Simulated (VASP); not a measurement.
Wanted: the native input for a VASP 6.6.1 run.

| Property | Result |
| --- | --- |
| Task | single point |
| Functional | PBE |
| Potentials or basis | VASP PAW PBE potentials, release 64 (Mn_pv, Cu) |
| Cutoff | 600 eV |
| k mesh | 12 × 12 × 4 |
| Occupations | gaussian, width 0.1 eV |
| Spin | collinear spin, ferromagnetic start |
| Starting moments | [4.0, 0.0, 0.0] μB |
| Dipole correction | no |
| Further INCAR settings | ALGO = Normal; EDIFF = 1e-06; NBANDS = 28 |

The structure of MnCu2 lies in POSCAR:

```
MnCu2
1.0
    2.5292137270     -0.0000000030      0.0000000000
   -1.2646068609      2.1903633407      0.0000000000
    0.0000000000      0.0000000000      7.3682054688
Mn Cu
1 2
Direct
    0.0000000000      0.0000000000      0.5000000000
    0.0000000000      0.0000000000      0.1675224866
    0.0000000000      0.0000000000      0.8324775134
```

The cell was generated, and may not be a known phase.

The input as run:

INCAR

```
SYSTEM = MnCu2
ALGO = Normal
EDIFF = 1E-6
ENCUT = 600
GGA = PE
GGA_COMPAT = .False.
ISIF = 2
ISMEAR = 0
ISPIN = 2
LASPH = .True.
LCHARG = .True.
LELF = .True.
LMAXMIX = 4
LORBIT = 11
LREAL = .False.
LVHAR = .True.
LWAVE = .False.
MAGMOM = 4 0 0
NBANDS = 28
NELM = 200
PREC = Accurate
SIGMA = 0.1
```

KPOINTS

```
k-points
0
Gamma
  12 12 4
  0 0 0
```

Potentials or basis: VASP PAW PBE potentials, release 64 (Mn_pv, Cu).

Launch:

```bash
$ cat potpaw_PBE.64/Mn_pv/POTCAR potpaw_PBE.64/Cu/POTCAR > POTCAR
$ mpirun -np 1 vasp_std > vasp.out
```

Results of the run:

| Item | Value |
| --- | --- |
| Pressure | 0.3 GPa |
| Largest force | 0.007 eV/Å |
| Net moment | 3.33 μB per cell |
| Site moments | Mn +3.09; Cu +0.06 μB |
| Valence electrons inside the program's atomic spheres | Mn 11.70; Cu 9.95 |

Wall time 3 min on 1 thread of Oxide Virtual Turin-like Processor, on a shared host, peak memory 0.22 GiB.
